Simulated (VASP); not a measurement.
# MoS2 (w_h.pb) in VASP: single point with PBEsol+D3(BJ)

Aim: the single point of MoS2 (w_h.pb) with PBEsol+D3(BJ).

Everything below comes from runs of VASP 6.6.1. Logs are shortened: lines on timing, memory, paths and dates and some standing lists are left out, and cuts for length are marked.

## Step 1: The cell of the first run

The cell holds a slab with vacuum, 3 atoms: a = 3.119 Å, b = 3.119 Å, c = 25.081 Å, α = 90.00°, β = 90.00°, γ = 120.00°.

## Step 2: Single point, PBEsol+D3(BJ)

INCAR

```
SYSTEM = MoS2
ALGO     = Normal         ! electronic algorithm
DIPOL    = 0.5 0.5 0.641
EDIFF    = 1E-6           ! SCF threshold, eV
ENCUT    = 400            ! plane-wave cutoff, eV
GGA      = PS             ! functional
GGA_COMPAT= .False.      
IDIPOL   = 3            
ISIF     = 2              ! what is computed and relaxed
ISMEAR   = 0              ! smearing method
IVDW     = 12             ! dispersion correction
LASPH    = .True.         ! aspherical terms in the spheres
LCHARG   = .True.         ! write CHGCAR
LDIPOL   = .True.       
LELF     = .True.         ! ELF
LREAL    = .False.        ! projectors in reciprocal space
LVACPOTAV= .True.       
LVHAR    = .True.       
LWAVE    = .False.        ! write WAVECAR
NBANDS   = 20             ! bands
NELM     = 120            ! most SCF steps
NELMDL   = -8           
PREC     = Accurate       ! precision mode
SIGMA    = 0.04           ! smearing width, eV
```

KPOINTS

```
k-points
0
Gamma
  12 12 1
  0 0 0
```

POSCAR

```
MoS2
1.0
    3.1190161369      0.0000000000      0.0000000000
   -1.5595080684      2.7011472094      0.0000000000
    0.0000000000      0.0000000000     25.0810450377
S Mo
2 1
Direct
    0.6666666667      0.3333333333      0.5784085994
    0.6666666667      0.3333333333      0.7038410563
    0.0000000000      1.0000000000      0.6414809033
```

Potentials or basis: VASP PAW PBE potentials, release 64 (S, Mo_sv).

Run with:

```console
cat potpaw_PBE.64/S/POTCAR potpaw_PBE.64/Mo_sv/POTCAR > POTCAR
mpirun -np 1 vasp_std > vasp.out
```

OUTCAR:

```text
SYSTEM = MoS2
   EDIFF = 1E-6
   ENCUT = 400
   GGA = PS
   ISIF = 2
   ISMEAR = 0
   IVDW = 12
   LASPH = .True.
   LREAL = .False.
   NELM = 120
   NELMDL = -8
   PREC = Accurate
 IVDW          = 12

 ion  position               nearest neighbor table
   1  0.667  0.333  0.578-   3 2.40   3 2.40   3 2.40
   2  0.667  0.333  0.704-   3 2.39   3 2.39   3 2.39
   3  0.000  0.000  0.641-   2 2.39   2 2.39   2 2.39   1 2.40   1 2.40   1 2.40

  LATTYP: Found a hexagonal cell.
 ALAT       =     3.1190161369
 C/A-ratio  =     8.0413322461

  Lattice vectors:

 A1 = (   3.1190161369,   0.0000000000,   0.0000000000)
 A2 = (  -1.5595080684,   2.7011472094,   0.0000000000)
 A3 = (   0.0000000000,   0.0000000000,  25.0810450377)

Analysis of symmetry for initial positions (statically):
=====================================================================
 Subroutine PRICEL returns:
 Original cell was already a primitive cell.

 Routine SETGRP: Setting up the symmetry group for a
 hexagonal supercell.

 Subroutine GETGRP returns: Found  6 space group operations
 (whereof  6 operations were pure point group operations)
 out of a pool of 24 trial point group operations.

The static configuration has the point symmetry C_3v.

Analysis of symmetry for dynamics (positions and initial velocities):
=====================================================================
 Subroutine PRICEL returns:
 Original cell was already a primitive cell.

 Routine SETGRP: Setting up the symmetry group for a
 hexagonal supercell.

 Subroutine GETGRP returns: Found  6 space group operations
 (whereof  6 operations were pure point group operations)
 out of a pool of 24 trial point group operations.

The dynamic configuration has the point symmetry C_3v.

 Subroutine INISYM returns: Found  6 space group operations
 (whereof  6 operations are pure point group operations),
 and found     1 'primitive' translations

----------------------------------------------------------------------------------------

                                     Primitive cell

  volume of cell :     211.3058

  direct lattice vectors                    reciprocal lattice vectors
     3.119016137  0.000000000  0.000000000     0.320613923  0.185106535  0.000000000
    -1.559508068  2.701147209  0.000000000     0.000000000  0.370213070  0.000000000
     0.000000000  0.000000000 25.081045038     0.000000000  0.000000000  0.039870747

  length of vectors
     3.119016137  3.119016137 25.081045038     0.370213070  0.370213070  0.039870747

  position of ions in fractional coordinates (direct lattice)
     0.666666667  0.333333333  0.578408599
     0.666666667  0.333333333  0.703841056
     0.000000000  0.000000000  0.641480903

  ion indices of the primitive-cell ions
   primitive index   ion index
                 1           1
                 2           2
                 3           3

----------------------------------------------------------------------------------------

 KPOINTS: k-points

Automatic generation of k-mesh.
 Grid dimensions read from file:
 generate k-points for:   12   12    1

 Generating k-lattice:

  Cartesian coordinates                     Fractional coordinates (reciprocal lattice)
     0.026717827  0.015425545  0.000000000     0.083333333 -0.000000000  0.000000000
     0.000000000  0.030851089  0.000000000     0.000000000  0.083333333  0.000000000
     0.000000000  0.000000000  0.039870747     0.000000000  0.000000000  1.000000000

  Length of vectors
     0.030851089  0.030851089  0.039870747

  Shift w.r.t. Gamma in fractional coordinates (k-lattice)
     0.000000000  0.000000000  0.000000000

 Subroutine IBZKPT returns following result:
 ===========================================

 Found     19 irreducible k-points:

 Following reciprocal coordinates:
            Coordinates               Weight
  0.000000  0.000000  0.000000      1.000000
  0.083333  0.000000  0.000000      6.000000
  0.166667  0.000000  0.000000      6.000000
  0.250000  0.000000  0.000000      6.000000
  0.333333 -0.000000  0.000000      6.000000
  0.416667 -0.000000  0.000000      6.000000
[... 11 lines left out ...]
  0.333333  0.250000  0.000000     12.000000
  0.333333  0.333333  0.000000      2.000000
   k-points           NKPTS =     19   k-points in BZ     NKDIM =     19   number of bands    NBANDS=     20
   number of dos      NEDOS =    301   number of ions     NIONS =      3
   total plane-waves  NPLWV =  67200
   dimension x,y,z NGX =    20 NGY =   20 NGZ =  168
   dimension x,y,z NGXF=    40 NGYF=   40 NGZF=  336
   ions per type =               2   1
   NGX,Y,Z   is equivalent  to a cutoff of  10.66, 10.66, 11.14 a.u.
   NGXF,Y,Z  is equivalent  to a cutoff of  21.32, 21.32, 22.27 a.u.
 SYSTEM =  MoS2
   PREC   = accura    normal or accurate (medium, high low for compatibility)
   ISTART =      0    job   : 0-new  1-cont  2-samecut
   ICHARG =      2    charge: 1-file 2-atom 10-const
   ISPIN  =      1    spin polarized calculation?
   LNONCOLLINEAR =      F non collinear calculations
   LSORBIT =      F    spin-orbit coupling
   LASPH  =      T    aspherical Exc in radial PAW
   ENCUT  =  400.0 eV  29.40 Ry    5.42 a.u.   5.09  5.09 40.90*2*pi/ulx,y,z
   NELM   =    120;   NELMIN=  2; NELMDL= -8     # of ELM steps
   EDIFF  = 0.1E-05   stopping-criterion for ELM
   LREAL  =      F    real-space projection
   EDIFFG = 0.1E-04   stopping-criterion for IOM
   NSW    =      0    number of steps for IOM
   IBRION =     -1    ionic relax: 0-MD 1-quasi-New 2-CG
   NFREE  =      0    steps in history (QN), initial steepest desc. (CG)
   ISIF   =      2    stress and relaxation
   ISYM   =      2    0-nonsym 1-usesym 2-fastsym
   POTIM  = 0.5000    time-step for ionic-motion
   TEBEG  =    0.0;   TEEND  =   0.0 temperature during run
   PSTRESS=    0.0 pullay stress
   NELECT =      26.0000    total number of electrons
   NUPDOWN=      -1.0000    fix difference up-down
   EMIN   =  10.00;   EMAX   =-10.00  energy-range for DOS
   EFERMI =   0.00;   METHOD = LEGACY
   ISMEAR =     0;   SIGMA  =   0.04  broadening in eV -4-tet -1-fermi 0-gaus
   EFERMI_NEDOS =   21; number of points for ismear=-14 and -15
   IALGO  =     38    algorithm
   IMIX   =      4    mixing-type and parameters
     AMIX     =   0.40;   BMIX     =  1.00
     AMIX_MAG =   1.60;   BMIX_MAG =  1.00
  volume/ion in A,a.u.               =      70.44       475.32
  Fermi-wavevector in a.u.,A,eV,Ry     =   0.814258  1.538725  9.020885  0.663016
  Thomas-Fermi vector in A             =   1.924132
   LORBIT       =      0    0 simple, 1 ext, 2 COOP (PROOUT), +10 PAW based schemes
   GGA     = PS    functional components
   LHFCALC =     F    Hartree Fock is set to
   AEXX    =    0.0000 exact exchange contribution
   IVDW    =    12    specifies the selected vdW correction
   LEPSILON=     F    determine dielectric tensor
   LRPA    =     F    only Hartree local field effects (RPA)
 non-spin polarized calculation
 Gauss-broadening in eV      SIGMA  =   0.04
  energy-cutoff  :      400.00
  volume of cell :      211.31
 maximum number of plane-waves:      3875
   NGX = 11   NGY = 11   NGZ = 81

 dipolmoment           0.000000      0.000000     -0.000368 electrons x Angstroem

 number of electron      26.0000004 magnetization

 dipolmoment           0.000000      0.000000      0.000643 electrons x Angstroem

 Free energy of the ion-electron system (eV)
  ---------------------------------------------------
  ext. energy  EPLUGINS =         0.00000000
  ---------------------------------------------------
  free energy    TOTEN  =       -23.41611172 eV

  energy without entropy =      -23.41611172  energy(sigma->0) =      -23.41611172

 E-fermi :  -2.3728     XC(G=0):  -3.1310

 val. band max:       -2.6881587312   @ k =   0.3333   0.3333   0.0000
 cond. band min:      -0.7975783852   @ k =   0.1667   0.1667   0.0000
 fundamental gap:      1.8905803460
 Fermi energy:        -2.3727644558

 k-point     1 :       0.0000    0.0000    0.0000
  band No.  band energies     occupation
      1     -63.3819      2.00000
      2     -37.6101      2.00000
      3     -37.3152      2.00000
      4     -37.3152      2.00000
      5     -16.9661      2.00000
      6     -15.6406      2.00000
[... 12 lines left out ...]
     19       2.9162      0.00000
     20       3.3656      0.00000

 k-point     2 :       0.0833    0.0000    0.0000
  band No.  band energies     occupation
      1     -63.3785      2.00000
      2     -37.6039      2.00000
      3     -37.3470      2.00000
      4     -37.3224      2.00000
      5     -16.8535      2.00000
      6     -15.5926      2.00000
[... 12 lines left out ...]
     19       3.0585      0.00000
     20       3.5263      0.00000

 k-point     3 :       0.1667    0.0000    0.0000
  band No.  band energies     occupation
      1     -63.3695      2.00000
      2     -37.5866      2.00000
      3     -37.4332      2.00000
      4     -37.3420      2.00000
      5     -16.5324      2.00000
      6     -15.4561      2.00000
[... 12 lines left out ...]
     19       3.4739      0.00000
     20       3.9561      0.00000

 k-point     4 :       0.2500    0.0000    0.0000
  band No.  band energies     occupation
      1     -63.3571      2.00000
      2     -37.5631      2.00000
      3     -37.5494      2.00000
      4     -37.3686      2.00000
      5     -16.0540      2.00000
      6     -15.2543      2.00000
[... 12 lines left out ...]
     19       4.1209      0.00000
     20       4.6384      0.00000

 k-point     5 :       0.3333   -0.0000    0.0000
  band No.  band energies     occupation
      1     -63.3447      2.00000
      2     -37.6636      2.00000
      3     -37.5394      2.00000
      4     -37.3951      2.00000
      5     -15.5105      2.00000
      6     -15.0304      2.00000
[... 12 lines left out ...]
     19       4.8060      0.00000
     20       5.2765      0.00000

 k-point     6 :       0.4167   -0.0000    0.0000
  band No.  band energies     occupation
      1     -63.3356      2.00000
      2     -37.7458      2.00000
      3     -37.5220      2.00000
      4     -37.4143      2.00000
      5     -15.0504      2.00000
      6     -14.8478      2.00000
[... 12 lines left out ...]
     19       5.0515      0.00000
     20       5.3290      0.00000

 k-point     7 :       0.5000    0.0000    0.0000
  band No.  band energies     occupation
      1     -63.3323      2.00000
      2     -37.7756      2.00000
      3     -37.5156      2.00000
      4     -37.4214      2.00000
      5     -14.8646      2.00000
      6     -14.7744      2.00000
[... 12 lines left out ...]
     19       5.1666      0.00000
     20       5.6350      0.00000
[... 162 lines left out ...]
 k-point    15 :       0.3333    0.1667    0.0000
  band No.  band energies     occupation
      1     -63.3323      2.00000
      2     -37.7183      2.00000
      3     -37.5156      2.00000
      4     -37.4817      2.00000
      5     -14.8896      2.00000
      6     -14.7558      2.00000
[... 12 lines left out ...]
     19       6.0108      0.00000
     20       6.0492      0.00000

 k-point    16 :       0.4167    0.1667    0.0000
  band No.  band energies     occupation
      1     -63.3294      2.00000
      2     -37.7381      2.00000
      3     -37.5101      2.00000
      4     -37.4942      2.00000
      5     -14.7305      2.00000
      6     -14.6815      2.00000
[... 12 lines left out ...]
     19       6.5272      0.00000
     20       6.5782      0.00000

 k-point    17 :       0.2500    0.2500    0.0000
  band No.  band energies     occupation
      1     -63.3323      2.00000
      2     -37.6911      2.00000
      3     -37.5157      2.00000
      4     -37.5100      2.00000
      5     -14.8980      2.00000
      6     -14.7493      2.00000
[... 12 lines left out ...]
     19       5.7786      0.00000
     20       6.0655      0.00000

 k-point    18 :       0.3333    0.2500    0.0000
  band No.  band energies     occupation
      1     -63.3277      2.00000
      2     -37.6965      2.00000
      3     -37.5561      2.00000
      4     -37.5070      2.00000
      5     -14.6576      2.00000
      6     -14.6199      2.00000
[... 12 lines left out ...]
     19       5.6073      0.00000
     20       6.6845      0.00000

 k-point    19 :       0.3333    0.3333    0.0000
  band No.  band energies     occupation
      1     -63.3260      2.00000
      2     -37.6613      2.00000
      3     -37.6107      2.00000
      4     -37.5038      2.00000
      5     -14.5942      2.00000
      6     -14.5426      2.00000
[... 12 lines left out ...]
     19       4.8897      0.00000
     20       6.9760      0.00000

------------------------ aborting loop because EDIFF is reached ----------------------------------------

 Edisp (eV)   -0.74794

 E8    (eV) :    -0.4904

  FORCE on cell =-STRESS in cart. coord.  units (eV):
  Direction    XX          YY          ZZ          XY          YZ          ZX
  --------------------------------------------------------------------------------------
  -------------------------------------------------------------------------------------
  Total      -0.36021    -0.36021    -0.70078    -0.00000    -0.00000     0.00000
  in kB      -2.73122    -2.73122    -5.31350    -0.00000    -0.00000     0.00000
  external pressure =       -3.59 kB  Pullay stress =        0.00 kB

 VOLUME and BASIS-vectors are now :
 -----------------------------------------------------------------------------
  energy-cutoff  :      400.00
  volume of cell :      211.31
      direct lattice vectors                 reciprocal lattice vectors
     3.119016137  0.000000000  0.000000000     0.320613923  0.185106535  0.000000000
    -1.559508068  2.701147209  0.000000000     0.000000000  0.370213070  0.000000000
     0.000000000  0.000000000 25.081045038     0.000000000  0.000000000  0.039870747

 POSITION                                       TOTAL-FORCE (eV/Angst)
 -----------------------------------------------------------------------------------
      1.55951      0.90038     14.50709         0.000000      0.000000      0.324588
      1.55951      0.90038     17.65307        -0.000000     -0.000000     -0.044410
      0.00000      0.00000     16.08901         0.000000      0.000000     -0.280177
 -----------------------------------------------------------------------------------
    total drift:                                0.000000     -0.000000     -0.000179

  FREE ENERGIE OF THE ION-ELECTRON SYSTEM (eV)
  ---------------------------------------------------
  free  energy   TOTEN  =       -24.1640479436 eV

  energy  without entropy=      -24.1640479436  energy(sigma->0) =      -24.16404794

 vacuum level on the upper side and lower side of the slab         3.213         3.199
```

It took 49 s on 1 thread of AMD EPYC 9R45 (Zen 5), shared host; peak memory 0.24 GiB.

Results:

```yaml
Free_energy: -24.1640 eV
Largest_force: 0.325 eV/Å
Band_gap_on_the_k_mesh: 1.89 eV, indirect (least direct gap 1.91 eV)
Dispersion_energy_per_atom: -0.249 eV
```

Forces in eV/Å, atoms in the order of the input:
```
S    0.000  0.000  0.325
S    0.000  0.000 -0.044
Mo   0.000  0.000 -0.280
```

Caveat: the PAW data sets were made with another functional, which shifts forces and pressure a little.
